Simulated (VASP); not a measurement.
# Li2Se (Fm-3m) in VASP: settings compared, part 2 of 2

VASP 6.6.1.

**3. Single point, LDA**

This run uses another cell than the first one, of 19.13 Å³/atom.

Input file INCAR:

```
PREC = Accurate
ENCUT = 750
EDIFF = 1E-6
ISMEAR = -1
SIGMA = 0.05
LREAL = F
LASPH = T
NELM = 120
ALGO = Normal
ISIF = 2
LWAVE = F
LCHARG = F
GGA = CA
NBANDS = 13
GGA_COMPAT = F
```

Input file KPOINTS:

```
regular mesh
0
Gamma
  7 7 7
```

Input file POSCAR:

```
Li2Se
1.0
    0.0000000000      3.0613874993      3.0613874993
    3.0613874993      0.0000000000      3.0613874993
    3.0613874993      3.0613874993      0.0000000000
Se Li
1 2
Direct
    0.0000000000      0.0000000000      0.0000000000
    0.7500000000      0.7500000000      0.7500000000
    0.2500000000      0.2500000000      0.2500000000
```

Potentials or basis: VASP PAW LDA potentials, release 64 (Se, Li_sv).

The run is started by

```sh
cat potpaw_LDA.64/Se/POTCAR potpaw_LDA.64/Li_sv/POTCAR > POTCAR
mpirun -np 1 vasp_std > vasp.out
```

OUTCAR:

```text
PREC = Accurate
   ENCUT = 750
   EDIFF = 1E-6
   ISMEAR = -1
   LREAL = F
   LASPH = T
   NELM = 120
   ISIF = 2
   GGA = CA

 ion  position               nearest neighbor table
   1  0.000  0.000  0.000-   2 2.65   2 2.65   2 2.65   3 2.65   3 2.65   3 2.65   3 2.65   2 2.65

   2  0.750  0.750  0.750-   1 2.65   1 2.65   1 2.65   1 2.65
   3  0.250  0.250  0.250-   1 2.65   1 2.65   1 2.65   1 2.65

  LATTYP: Found a face centered cubic cell.
 ALAT       =     6.1227749986

  Lattice vectors:

 A1 = (   0.0000000000,   3.0613874993,   3.0613874993)
 A2 = (   3.0613874993,   0.0000000000,   3.0613874993)
 A3 = (   3.0613874993,   3.0613874993,   0.0000000000)

Analysis of symmetry for initial positions (statically):
=====================================================================
 Subroutine PRICEL returns:
 Original cell was already a primitive cell.

 Routine SETGRP: Setting up the symmetry group for a
 face centered cubic supercell.

 Subroutine GETGRP returns: Found 48 space group operations
 (whereof 48 operations were pure point group operations)
 out of a pool of 48 trial point group operations.

The static configuration has the point symmetry O_h .

Analysis of symmetry for dynamics (positions and initial velocities):
=====================================================================
 Subroutine PRICEL returns:
 Original cell was already a primitive cell.

 Routine SETGRP: Setting up the symmetry group for a
 face centered cubic supercell.

 Subroutine GETGRP returns: Found 48 space group operations
 (whereof 48 operations were pure point group operations)
 out of a pool of 48 trial point group operations.

The dynamic configuration has the point symmetry O_h .

 Subroutine INISYM returns: Found 48 space group operations
 (whereof 48 operations are pure point group operations),
 and found     1 'primitive' translations

----------------------------------------------------------------------------------------

                                     Primitive cell

  volume of cell :      57.3832

  direct lattice vectors                    reciprocal lattice vectors
     0.000000000  3.061387499  3.061387499    -0.163324636  0.163324636  0.163324636
     3.061387499  0.000000000  3.061387499     0.163324636 -0.163324636  0.163324636
     3.061387499  3.061387499  0.000000000     0.163324636  0.163324636 -0.163324636

  length of vectors
     4.329455721  4.329455721  4.329455721     0.282886568  0.282886568  0.282886568

  position of ions in fractional coordinates (direct lattice)
     0.000000000  0.000000000  0.000000000
     0.750000000  0.750000000  0.750000000
     0.250000000  0.250000000  0.250000000

  ion indices of the primitive-cell ions
   primitive index   ion index
                 1           1
                 2           2
                 3           3

----------------------------------------------------------------------------------------

 KPOINTS: regular mesh

Automatic generation of k-mesh.
[... 27 lines left out ...]
  0.142857  0.142857  0.000000      6.000000
  0.285714  0.142857  0.000000     24.000000
[... 12 lines left out ...]
 -0.428571  0.428571  0.142857     24.000000
 -0.285714  0.428571  0.142857     24.000000
   k-points           NKPTS =     20   k-points in BZ     NKDIM =     20   number of bands    NBANDS=     13
   number of dos      NEDOS =    301   number of ions     NIONS =      3
   total plane-waves  NPLWV =  64000
   dimension x,y,z NGX =    40 NGY =   40 NGZ =   40
   dimension x,y,z NGXF=    80 NGYF=   80 NGZF=   80
   ions per type =               1   2
   NGX,Y,Z   is equivalent  to a cutoff of  15.36, 15.36, 15.36 a.u.
   NGXF,Y,Z  is equivalent  to a cutoff of  30.72, 30.72, 30.72 a.u.
 SYSTEM =  unknown system
   PREC   = accura    normal or accurate (medium, high low for compatibility)
   ISTART =      0    job   : 0-new  1-cont  2-samecut
   ICHARG =      2    charge: 1-file 2-atom 10-const
   ISPIN  =      1    spin polarized calculation?
   LNONCOLLINEAR =      F non collinear calculations
   LSORBIT =      F    spin-orbit coupling
   LASPH  =      T    aspherical Exc in radial PAW
   ENCUT  =  750.0 eV  55.12 Ry    7.42 a.u.   9.67  9.67  9.67*2*pi/ulx,y,z
   NELM   =    120;   NELMIN=  2; NELMDL= -5     # of ELM steps
   EDIFF  = 0.1E-05   stopping-criterion for ELM
   LREAL  =      F    real-space projection
   EDIFFG = 0.1E-04   stopping-criterion for IOM
   NSW    =      0    number of steps for IOM
   IBRION =     -1    ionic relax: 0-MD 1-quasi-New 2-CG
   NFREE  =      0    steps in history (QN), initial steepest desc. (CG)
   ISIF   =      2    stress and relaxation
   ISYM   =      2    0-nonsym 1-usesym 2-fastsym
   POTIM  = 0.5000    time-step for ionic-motion
   TEBEG  =    0.0;   TEEND  =   0.0 temperature during run
   PSTRESS=    0.0 pullay stress
   NELECT =      12.0000    total number of electrons
   NUPDOWN=      -1.0000    fix difference up-down
   EMIN   =  10.00;   EMAX   =-10.00  energy-range for DOS
   EFERMI =   0.00;   METHOD = LEGACY
   ISMEAR =    -1;   SIGMA  =   0.05  broadening in eV -4-tet -1-fermi 0-gaus
   EFERMI_NEDOS =   21; number of points for ismear=-14 and -15
   IALGO  =     38    algorithm
   IMIX   =      4    mixing-type and parameters
     AMIX     =   0.40;   BMIX     =  1.00
     AMIX_MAG =   1.60;   BMIX_MAG =  1.00
  volume/ion in A,a.u.               =      19.13       129.08
  Fermi-wavevector in a.u.,A,eV,Ry     =   0.971718  1.836281 12.847111  0.944236
  Thomas-Fermi vector in A             =   2.101958
   LORBIT       =      0    0 simple, 1 ext, 2 COOP (PROOUT), +10 PAW based schemes
   GGA     = CA    functional components
   LHFCALC =     F    Hartree Fock is set to
   AEXX    =    0.0000 exact exchange contribution
   IVDW    =     0    specifies the selected vdW correction
   LEPSILON=     F    determine dielectric tensor
   LRPA    =     F    only Hartree local field effects (RPA)
 non-spin polarized calculation
  energy-cutoff  :      750.00
  volume of cell :       57.38
 maximum number of plane-waves:      2698
   NGX = 19   NGY = 19   NGZ = 19

 number of electron      12.0000001 magnetization

 Free energy of the ion-electron system (eV)
  ---------------------------------------------------
  ext. energy  EPLUGINS =         0.00000000
  ---------------------------------------------------
  free energy    TOTEN  =       -12.07765611 eV

  energy without entropy =      -12.07765611  energy(sigma->0) =      -12.07765611

 E-fermi :   1.6664     XC(G=0):  -8.3249

 val. band max:        0.6466942606   @ k =   0.0000   0.0000   0.0000
 cond. band min:       3.6173703559   @ k =   0.0000   0.0000   0.0000
 fundamental gap:      2.9706760953
 Fermi energy:         1.6664149999

 k-point     1 :       0.0000    0.0000    0.0000
  band No.  band energies     occupation
      1     -43.1743      2.00000
      2     -43.1530      2.00000
      3     -10.6282      2.00000
      4       0.6467      2.00000
      5       0.6467      2.00000
      6       0.6467      2.00000
      7       3.6174      0.00000
      8       6.0868      0.00000
      9       6.0868      0.00000
     10       6.0868      0.00000
     11      11.0252      0.00000
     12      11.0253      0.00000
     13      11.1201      0.00000
[... 290 lines left out ...]
  band No.  band energies     occupation
      1     -43.1636      2.00000
      2     -43.1627      2.00000
      3     -10.2181      2.00000
      4      -1.3381      2.00000
      5      -1.1955      2.00000
      6      -0.6483      2.00000
      7       5.3122      0.00000
      8       6.9488      0.00000
      9       8.2580      0.00000
     10       8.8017      0.00000
     11      10.2636      0.00000
     12      10.5542      0.00000
     13      12.8720      0.00000

------------------------ aborting loop because EDIFF is reached ----------------------------------------

  FORCE on cell =-STRESS in cart. coord.  units (eV):
  Direction    XX          YY          ZZ          XY          YZ          ZX
  --------------------------------------------------------------------------------------
  -------------------------------------------------------------------------------------
  Total       -1.4571713     -1.4571713     -1.4571713      0.0000000      0.0000000      0.0000000
  in kB      -40.6851833    -40.6851833    -40.6851833      0.0000000      0.0000000      0.0000000
  external PRESSURE =     -40.6851833 kB  Pullay stress =       0.0000000 kB

 VOLUME and BASIS-vectors are now :
 -----------------------------------------------------------------------------
  energy-cutoff  :      750.00
  volume of cell :       57.38
      direct lattice vectors                 reciprocal lattice vectors
     0.000000000  3.061387499  3.061387499    -0.163324636  0.163324636  0.163324636
     3.061387499  0.000000000  3.061387499     0.163324636 -0.163324636  0.163324636
     3.061387499  3.061387499  0.000000000     0.163324636  0.163324636 -0.163324636

 POSITION                                       TOTAL-FORCE (eV/Angst)
 -----------------------------------------------------------------------------------
      0.00000      0.00000      0.00000         0.000000      0.000000      0.000000
      4.59208      4.59208      4.59208        -0.000000     -0.000000     -0.000000
      1.53069      1.53069      1.53069         0.000000      0.000000      0.000000
 -----------------------------------------------------------------------------------
    total drift:                                0.000000     -0.000000      0.000000

  FREE ENERGIE OF THE ION-ELECTRON SYSTEM (eV)
  ---------------------------------------------------
  free  energy   TOTEN  =       -12.0776561053 eV

  energy  without entropy=      -12.0776561052  energy(sigma->0) =      -12.07765611
```

It took 48 s on 1 thread of Intel Xeon 8259CL, shared host; peak memory 0.2 GiB.

What came out:

- Free energy: -12.0777 eV
- Pressure: -4.1 GPa
- Band gap on the k mesh: 2.97 eV

Levels at points of the mesh, in eV from the valence-band top:
```
           k point  band 4  band 5  band 6  band 7  band 8  band 9
(0.00, 0.00, 0.00)    0.00    0.00    0.00    2.97    5.44    5.44
```

Caveat: the cell stands under tension; an odd mesh through Γ misses points on the zone boundary, where band edges can lie.

**4. Single point, PBE (18.05 Å³/atom)**

This run uses another cell than the first one, of 18.05 Å³/atom.

Input file INCAR:

```
PREC = Accurate
ENCUT = 750
EDIFF = 1E-6
ISMEAR = -1
SIGMA = 0.05
LREAL = False
LASPH = True
NELM = 120
ALGO = Normal
ISIF = 2
LWAVE = False
LCHARG = False
GGA = PE
NBANDS = 13
GGA_COMPAT = False
```

Input file KPOINTS:

```
Automatic mesh
0
Gamma
  8 8 8
```

Input file POSCAR:

```
Li2Se
1.0
    0.0000000000      3.0025000000      3.0025000000
    3.0025000000      0.0000000000      3.0025000000
    3.0025000000      3.0025000000      0.0000000000
Se Li
1 2
Direct
    0.0000000000      0.0000000000      0.0000000000
    0.7500000000      0.7500000000      0.7500000000
    0.2500000000      0.2500000000      0.2500000000
```

Potentials or basis: VASP PAW PBE potentials, release 64 (Se, Li_sv).

The run is started by

```sh
cat potpaw_PBE.64/Se/POTCAR potpaw_PBE.64/Li_sv/POTCAR > POTCAR
mpirun -np 1 vasp_std > vasp.out
```

Wall time 37 s (1 thread of Intel Xeon Platinum 8124M at 3.00GHz (Skylake/Cascade Lake), shared host); peak memory 0.25 GiB.

It converged, with:

| Quantity | Value |
| --- | --- |
| Free energy | -11.1310 eV |
| Pressure | 0.0 GPa |
| Band gap on the k mesh | 2.97 eV (least direct gap 3.38 eV) |

Levels at points of the mesh, in eV from the valence-band top:
| k point | band 2 | band 3 | band 4 | band 5 | band 6 | band 7 | band 8 | band 9 | band 10 | band 11 |
| --- | --- | --- | --- | --- | --- | --- | --- | --- | --- | --- |
| (0.00, 0.00, 0.00) | -44.69 | -11.39 | 0.00 | 0.00 | 0.00 | 3.38 | 5.62 | 5.62 | 5.62 | 10.58 |
| (0.50, 0.00, 0.00) | -44.70 | -11.03 | -2.90 | -0.53 | -0.53 | 5.10 | 5.96 | 5.96 | 7.94 | 11.49 |
| (0.50, 0.50, 0.00) | -44.70 | -10.91 | -2.28 | -1.44 | -1.44 | 2.97 | 6.17 | 10.31 | 10.31 | 11.39 |

**5. Single point, PBE (18.41 Å³/atom)**

This run uses another cell than the first one, of 18.41 Å³/atom.

Input file INCAR:

```
  ALGO = Normal
  EDIFF = 1E-6
  ENCUT = 750
  GGA = PE
  GGA_COMPAT = F
  ISIF = 2
  ISMEAR = -1
  LASPH = T
  LCHARG = T
  LELF = T
  LREAL = F
  LVHAR = T
  LWAVE = F
  NBANDS = 13
  NELM = 120
  PREC = Accurate
  SIGMA = 0.05
```

Input file KPOINTS:

```
k-points
0
Gamma
  8 8 8
```

Input file POSCAR:

```
Li2Se
1.0
    0.0000000000      3.0223846855      3.0223846855
    3.0223846855      0.0000000000      3.0223846855
    3.0223846855      3.0223846855      0.0000000000
Se Li
1 2
Direct
    0.0000000000      0.0000000000      0.0000000000
    0.7500000000      0.7500000000      0.7500000000
    0.2500000000      0.2500000000      0.2500000000
```

The run is started by

```sh
cat potpaw_PBE.64/Se/POTCAR potpaw_PBE.64/Li_sv/POTCAR > POTCAR
mpirun -np 1 vasp_std > vasp.out
```

It took 43 s on 1 thread of Intel Xeon Platinum 8124M at 3.00GHz (Skylake/Cascade Lake), shared host; peak memory 0.25 GiB.

Results (log left out):

| Quantity | Value |
| --- | --- |
| Free energy | -11.1290 eV |
| Pressure | -0.7 GPa |
| Band gap on the k mesh | 2.99 eV (least direct gap 3.30 eV) |

Levels at points of the mesh, in eV from the valence-band top:
```csv
k point,band 4,band 5,band 6,band 7,band 8,band 9
"(0.00, 0.00, 0.00)",0.00,0.00,0.00,3.30,5.61,5.61
"(0.50, 0.00, 0.00)",-2.83,-0.51,-0.51,5.02,5.95,5.95
"(0.50, 0.50, 0.00)",-2.23,-1.40,-1.40,2.99,6.11,10.18
```

**6. Overview**

```csv
level,potentials or basis,cell,k mesh,gap on the mesh (eV),pressure (GPa)
LDA,"VASP PAW LDA potentials, release 64 (Se, Li_sv)","a = 4.302 Å, angles 60.0°, 3 atoms",7 × 7 × 7,2.96,-3.6
LDA,"VASP PAW LDA potentials, release 64 (Se, Li_sv)","a = 4.329 Å, angles 60.0°, 3 atoms",7 × 7 × 7,2.97,-4.1
PBE,"VASP PAW PBE potentials, release 64 (Se, Li_sv)","a = 4.246 Å, angles 60.0°, 3 atoms",8 × 8 × 8,2.97,0.0
PBE,"VASP PAW PBE potentials, release 64 (Se, Li_sv)","a = 4.274 Å, angles 60.0°, 3 atoms",8 × 8 × 8,2.99,-0.7
```

Alike in all rows: task single point; no spin polarisation; cutoff (eV) 750; smearing fermi-dirac 0.05 eV.

Caveats: the cell stands under tension (at least some runs); an odd mesh through Γ misses points on the zone boundary, where band edges can lie (at least some runs).

Absolute energies hang on the potentials; compare differences alone.
